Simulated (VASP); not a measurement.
# Cd (Fm-3m) in VASP: relaxation of cell and atoms with r2SCAN

Aim: the relaxation of cell and atoms of Cd with r2SCAN.

All numbers are computed with VASP 6.6.1; they aren't measurements. Logs are shortened: lines on timing, memory, paths and dates and some standing lists are left out, and cuts for length are marked.

## Step 1: The cell of the first run

The structure is cubic, space group Fm-3m (No. 225). The conventional cell has a = 4.436 Å, b = 4.436 Å, c = 4.436 Å, α = 90.00°, β = 90.00°, γ = 90.00°. Within 4.1 Å of Cd (site symmetry m-3m) lie 12 Cd at 3.14 Å.

This isn't the form of Cd at room conditions, which is hcp.

## Step 2: Relaxation of cell and atoms, r2SCAN, target pressure 10 GPa, at which the enthalpy is minimised

POSCAR reads:

```
Cd
1.0
    0.0000000000      2.2181497500      2.2181497500
    2.2181497500      0.0000000000      2.2181497500
    2.2181497500      2.2181497500      0.0000000000
Cd
1
Direct
    0.0000000000      0.0000000000      0.0000000000
```

INCAR.step1 reads:

```
SYSTEM = Cd
  ALGO = Normal
  EDIFF = 1E-5
  EDIFFG = -0.005
  ENCUT = 550
  GGA = PE
  GGA_COMPAT = .FALSE.
  IBRION = 2
  ISIF = 3
  ISMEAR = -1
  LASPH = .TRUE.
  LCHARG = .FALSE.
  LREAL = .FALSE.
  LWAVE = .TRUE.
  NELM = 120
  NELMIN = 4
  NSW = 100
  PREC = Accurate
  SIGMA = 0.05
```

INCAR.step2 reads:

```
SYSTEM = Cd
  ALGO = Normal
  EDIFF = 1E-7
  EDIFFG = -0.01
  ENCUT = 550
  GGA_COMPAT = .FALSE.
  IBRION = 2
  ISIF = 3
  ISMEAR = -1
  ISTART = 1
  LASPH = .TRUE.
  LCHARG = .FALSE.
  LMIXTAU = .TRUE.
  LREAL = .FALSE.
  LWAVE = .FALSE.
  METAGGA = R2SCAN
  NELM = 120
  NELMIN = 4
  NSW = 80
  PREC = Accurate
  PSTRESS = 100.0
  SIGMA = 0.05
```

KPOINTS reads:

```
k-points
0
G
  10 10 10
  0 0 0
```

Potentials or basis: VASP PAW PBE potentials, release 64 (Cd).

On the command line:

```
cat potpaw_PBE.64/Cd/POTCAR > POTCAR
cp INCAR.step1 INCAR
mpirun -np 1 vasp_std > vasp.out
cp INCAR.step2 INCAR
mpirun -np 1 vasp_std > vasp.out
```

OUTCAR:

```text
SYSTEM = Cd
   EDIFF = 1E-7
   EDIFFG = -0.01
   ENCUT = 550
   IBRION = 2
   ISIF = 3
   ISMEAR = -1
   ISTART = 1
   LASPH = .TRUE.
   LREAL = .FALSE.
   METAGGA = R2SCAN
   NELM = 120
   NELMIN = 4
   NSW = 80
   PREC = Accurate
   PSTRESS = 100.0

 ion  position               nearest neighbor table
   1  0.000  0.000  0.000-

  LATTYP: Found a face centered cubic cell.
 ALAT       =     4.4362995000

  Lattice vectors:

 A1 = (   0.0000000000,   2.2181497500,   2.2181497500)
 A2 = (   2.2181497500,   0.0000000000,   2.2181497500)
 A3 = (   2.2181497500,   2.2181497500,   0.0000000000)

Analysis of symmetry for initial positions (statically):
=====================================================================
 Subroutine PRICEL returns:
 Original cell was already a primitive cell.

 Routine SETGRP: Setting up the symmetry group for a
 face centered cubic supercell.

 Subroutine GETGRP returns: Found 48 space group operations
 (whereof 48 operations were pure point group operations)
 out of a pool of 48 trial point group operations.

The static configuration has the point symmetry O_h .

Analysis of symmetry for dynamics (positions and initial velocities):
=====================================================================
 Subroutine PRICEL returns:
 Original cell was already a primitive cell.

 Routine SETGRP: Setting up the symmetry group for a
 face centered cubic supercell.

 Subroutine GETGRP returns: Found 48 space group operations
 (whereof 48 operations were pure point group operations)
 out of a pool of 48 trial point group operations.

The dynamic configuration has the point symmetry O_h .

 Subroutine INISYM returns: Found 48 space group operations
 (whereof 48 operations are pure point group operations),
 and found     1 'primitive' translations

----------------------------------------------------------------------------------------

                                     Primitive cell

  volume of cell :      21.8274

  direct lattice vectors                    reciprocal lattice vectors
     0.000000000  2.218149750  2.218149750    -0.225413095  0.225413095  0.225413095
     2.218149750  0.000000000  2.218149750     0.225413095 -0.225413095  0.225413095
     2.218149750  2.218149750  0.000000000     0.225413095  0.225413095 -0.225413095

  length of vectors
     3.136937460  3.136937460  3.136937460     0.390426933  0.390426933  0.390426933

  position of ions in fractional coordinates (direct lattice)
     0.000000000  0.000000000  0.000000000

  ion indices of the primitive-cell ions
   primitive index   ion index
                 1           1

----------------------------------------------------------------------------------------

 KPOINTS: k-points

Automatic generation of k-mesh.
 Grid dimensions read from file:
 generate k-points for:   10   10   10

 Generating k-lattice:

  Cartesian coordinates                     Fractional coordinates (reciprocal lattice)
    -0.022541309  0.022541309  0.022541309     0.100000000  0.000000000  0.000000000
     0.022541309 -0.022541309  0.022541309     0.000000000  0.100000000  0.000000000
     0.022541309  0.022541309 -0.022541309     0.000000000  0.000000000  0.100000000

  Length of vectors
     0.039042693  0.039042693  0.039042693

  Shift w.r.t. Gamma in fractional coordinates (k-lattice)
     0.000000000  0.000000000  0.000000000

 Subroutine IBZKPT returns following result:
 ===========================================

 Found     47 irreducible k-points:

 Following reciprocal coordinates:
            Coordinates               Weight
  0.000000  0.000000  0.000000      1.000000
  0.100000  0.000000  0.000000      8.000000
  0.200000  0.000000  0.000000      8.000000
  0.300000  0.000000  0.000000      8.000000
  0.400000  0.000000  0.000000      8.000000
  0.500000  0.000000  0.000000      4.000000
[... 16 lines left out ...]
  0.300000  0.300000  0.000000      6.000000
  0.400000  0.300000  0.000000     24.000000
 [... further k-points ...]
   k-points           NKPTS =     47   k-points in BZ     NKDIM =     47   number of bands    NBANDS=     10
   number of dos      NEDOS =    301   number of ions     NIONS =      1
   total plane-waves  NPLWV =  13824
   dimension x,y,z NGX =    24 NGY =   24 NGZ =   24
   dimension x,y,z NGXF=    48 NGYF=   48 NGZF=   48
   ions per type =               1
   NGX,Y,Z   is equivalent  to a cutoff of  12.72, 12.72, 12.72 a.u.
   NGXF,Y,Z  is equivalent  to a cutoff of  25.44, 25.44, 25.44 a.u.
 SYSTEM =  Cd
   PREC   = accura    normal or accurate (medium, high low for compatibility)
   ISTART =      1    job   : 0-new  1-cont  2-samecut
   ICHARG =      0    charge: 1-file 2-atom 10-const
   ISPIN  =      1    spin polarized calculation?
   LNONCOLLINEAR =      F non collinear calculations
   LSORBIT =      F    spin-orbit coupling
   LASPH  =      T    aspherical Exc in radial PAW
   ENCUT  =  550.0 eV  40.42 Ry    6.36 a.u.   6.00  6.00  6.00*2*pi/ulx,y,z
   NELM   =    120;   NELMIN=  4; NELMDL=  0     # of ELM steps
   EDIFF  = 0.1E-06   stopping-criterion for ELM
   LREAL  =      F    real-space projection
   EDIFFG = -.1E-01   stopping-criterion for IOM
   NSW    =     80    number of steps for IOM
   IBRION =      2    ionic relax: 0-MD 1-quasi-New 2-CG
   NFREE  =      1    steps in history (QN), initial steepest desc. (CG)
   ISIF   =      3    stress and relaxation
   ISYM   =      2    0-nonsym 1-usesym 2-fastsym
   POTIM  = 0.5000    time-step for ionic-motion
   TEBEG  =    0.0;   TEEND  =   0.0 temperature during run
   PSTRESS=  100.0 pullay stress
   NELECT =      12.0000    total number of electrons
   NUPDOWN=      -1.0000    fix difference up-down
   EMIN   =  10.00;   EMAX   =-10.00  energy-range for DOS
   EFERMI =   0.00;   METHOD = LEGACY
   ISMEAR =    -1;   SIGMA  =   0.05  broadening in eV -4-tet -1-fermi 0-gaus
   EFERMI_NEDOS =   21; number of points for ismear=-14 and -15
   IALGO  =     38    algorithm
   IMIX   =      4    mixing-type and parameters
     AMIX     =   0.40;   BMIX     =  1.00
     AMIX_MAG =   1.60;   BMIX_MAG =  1.00
  volume/ion in A,a.u.               =      21.83       147.30
  Fermi-wavevector in a.u.,A,eV,Ry     =   1.341120  2.534350 24.471486  1.798604
  Thomas-Fermi vector in A             =   2.469379
   LORBIT       =      0    0 simple, 1 ext, 2 COOP (PROOUT), +10 PAW based schemes
   METAGGA = R2SCAN    functional components
   LHFCALC =     F    Hartree Fock is set to
   AEXX    =    0.0000 exact exchange contribution
   IVDW    =     0    specifies the selected vdW correction
   LEPSILON=     F    determine dielectric tensor
   LRPA    =     F    only Hartree local field effects (RPA)
 conjugate gradient relaxation of ions
 non-spin polarized calculation
  energy-cutoff  :      550.00
  volume of cell :       21.83
 maximum number of plane-waves:       652
   NGX = 11   NGY = 11   NGZ = 11

--------------------------------------- Ionic step        1  -------------------------------------------

 number of electron      12.0000003 magnetization

 Free energy of the ion-electron system (eV)
  ---------------------------------------------------
  ext. energy  EPLUGINS =         0.00000000
  ---------------------------------------------------
  free energy    TOTEN  =       -20.07753135 eV

  energy without entropy =      -20.07302225  energy(sigma->0) =      -20.07527680

------------------------ aborting loop because EDIFF is reached ----------------------------------------

  FORCE on cell =-STRESS in cart. coord.  units (eV):
  Direction    XX          YY          ZZ          XY          YZ          ZX
  --------------------------------------------------------------------------------------
  -------------------------------------------------------------------------------------
  Total        0.0098587      0.0098587      0.0098587     -0.0000000      0.0000000     -0.0000000
  in kB        0.7236513      0.7236513      0.7236513     -0.0000000      0.0000000     -0.0000000
  external PRESSURE =     -99.2763487 kB  Pullay stress =     100.0000000 kB

 VOLUME and BASIS-vectors are now :
 -----------------------------------------------------------------------------
  energy-cutoff  :      550.00
  volume of cell :       21.83
      direct lattice vectors                 reciprocal lattice vectors
     0.000000000  2.218149750  2.218149750    -0.225413095  0.225413095  0.225413095
     2.218149750  0.000000000  2.218149750     0.225413095 -0.225413095  0.225413095
     2.218149750  2.218149750  0.000000000     0.225413095  0.225413095 -0.225413095
[... 44 lines left out ...]
  FREE ENERGIE OF THE ION-ELECTRON SYSTEM (eV)
  ---------------------------------------------------
  free  energy   TOTEN  =       -19.8914562101 eV

  energy  without entropy=      -19.8888451562  energy(sigma->0) =      -19.89015068

  enthalpy is  TOTEN    =       -18.7787491692 eV   P V=        1.1127070409

--------------------------------------- Ionic step        3  -------------------------------------------

 number of electron      12.0000001 magnetization

 Free energy of the ion-electron system (eV)
  ---------------------------------------------------
  ext. energy  EPLUGINS =         0.00000000
  ---------------------------------------------------
  free energy    TOTEN  =       -20.00528050 eV

  energy without entropy =      -20.00118856  energy(sigma->0) =      -20.00323453

 E-fermi :   4.0582     XC(G=0): -12.5879

 val. band max:        4.0340143370   @ k =  -0.4000   0.2000   0.0000
 cond. band min:       4.2019047784   @ k =  -0.4000   0.3000   0.0000
 fundamental gap:      0.1678904414
 Fermi energy:         4.0581658581

 k-point     1 :       0.0000    0.0000    0.0000
  band No.  band energies     occupation
      1      -6.4010      2.00000
      2      -6.1683      2.00000
      3      -6.1683      2.00000
      4      -6.1683      2.00000
      5      -5.5539      2.00000
      6      -5.5539      2.00000
      7      18.7238      0.00000
      8      20.9282      0.00000
      9      20.9282      0.00000
     10      20.9282      0.00000

 k-point     2 :       0.1000    0.0000    0.0000
  band No.  band energies     occupation
      1      -6.2853      2.00000
      2      -6.1157      2.00000
      3      -6.1157      2.00000
      4      -6.0214      2.00000
      5      -5.5660      2.00000
      6      -5.5660      2.00000
      7      17.2667      0.00000
      8      19.3566      0.00000
      9      20.5392      0.00000
     10      20.5392      0.00000
[... 274 lines left out ...]
 k-point    24 :       0.4000    0.3000    0.0000
  band No.  band energies     occupation
      1      -6.8386      2.00000
      2      -6.6339      2.00000
      3      -5.3822      2.00000
      4      -5.3535      2.00000
      5      -5.0836      2.00000
      6      -0.9200      2.00000
      7      10.6825      0.00000
      8      11.4780      0.00000
      9      13.0306      0.00000
     10      16.7272      0.00000

 [... further k-points ...]

------------------------ aborting loop because EDIFF is reached ----------------------------------------

  FORCE on cell =-STRESS in cart. coord.  units (eV):
  Direction    XX          YY          ZZ          XY          YZ          ZX
  --------------------------------------------------------------------------------------
  -------------------------------------------------------------------------------------
  Total        1.1841339      1.1841339      1.1841339      0.0000000     -0.0000000     -0.0000000
  in kB       99.1847772     99.1847772     99.1847772      0.0000000     -0.0000000     -0.0000000
  external PRESSURE =      -0.8152228 kB  Pullay stress =     100.0000000 kB

 VOLUME and BASIS-vectors are now :
 -----------------------------------------------------------------------------
  energy-cutoff  :      550.00
  volume of cell :       19.13
      direct lattice vectors                 reciprocal lattice vectors
    -0.000000000  2.122651977  2.122651977    -0.235554394  0.235554394  0.235554394
     2.122651977  0.000000000  2.122651977     0.235554394 -0.235554394  0.235554394
     2.122651977  2.122651977 -0.000000000     0.235554394  0.235554394 -0.235554394

 POSITION                                       TOTAL-FORCE (eV/Angst)
 -----------------------------------------------------------------------------------
      0.00000      0.00000      0.00000         0.000000     -0.000000     -0.000000
 -----------------------------------------------------------------------------------
    total drift:                               -0.000000      0.000000      0.000000

  FREE ENERGIE OF THE ION-ELECTRON SYSTEM (eV)
  ---------------------------------------------------
  free  energy   TOTEN  =       -20.0052804992 eV

  energy  without entropy=      -20.0011885637  energy(sigma->0) =      -20.00323453

  enthalpy is  TOTEN    =       -18.8114139148 eV   P V=        1.1938665844

 reached required accuracy - stopping structural energy minimisation
```

Wall time 93 s (1 thread of Intel Xeon (Emerald Rapids), shared host); peak memory 0.15 GiB.

Results:

| Item | Value |
| --- | --- |
| Free energy | -20.0053 eV |
| Relaxed volume | 19.13 Å³/atom |
| Relaxed cell | a = 3.002 Å, b = 3.002 Å, c = 3.002 Å, α = 60.00°, β = 60.00°, γ = 60.00° |
| Space group after relaxing (to 0.1 Å) | Fm-3m (No. 225) |
| Energy change on relaxing (the run minimises the enthalpy) | +72.3 meV/atom |
| Ionic steps | 3 |
| Pressure after relaxing | 9.9 GPa |
| Band gap on the k mesh | zero (bands 6 and 7 overlap by 2.19 eV) |

Step by step:
```csv
step,energy change (eV),largest force (eV/Å),pressure (GPa),volume (Å³)
1,0.0000,0.0000,0.07,21.83
2,0.1861,0.0000,18.79,17.83
3,0.0723,0.0000,9.92,19.13
```

Final structure:
```cif
data_structure
_symmetry_space_group_name_H-M 'P 1'
_symmetry_Int_Tables_number 1
_cell_length_a 3.0019
_cell_length_b 3.0019
_cell_length_c 3.0019
_cell_angle_alpha 60.000
_cell_angle_beta 60.000
_cell_angle_gamma 60.000
_cell_volume 19.13
loop_
_atom_site_label
_atom_site_type_symbol
_atom_site_fract_x
_atom_site_fract_y
_atom_site_fract_z
_atom_site_occupancy
Cd1 Cd 0.00000 0.00000 0.00000 1
```

Levels at points of the mesh, in eV from the Fermi level:
```tsv
k point	band 2	band 3	band 4	band 5	band 6	band 7	band 8	band 9	band 10
(0.00, 0.00, 0.00)	-10.23	-10.23	-10.23	-9.61	-9.61	14.67	16.87	16.87	16.87
(0.50, 0.00, 0.00)	-10.23	-10.23	-9.11	-9.11	-3.24	-1.30	13.84	14.31	14.31
(0.50, 0.50, 0.00)	-11.05	-9.14	-8.98	-8.98	-1.49	1.88	7.44	7.44	12.08
```

Caveat: the cell is relaxed towards a set pressure, so the run minimises the enthalpy, not the energy; the PAW data sets were made with another functional, which shifts forces and pressure a little.

The gap in the log of VASP goes by the Fermi energy; the results here count the filled bands.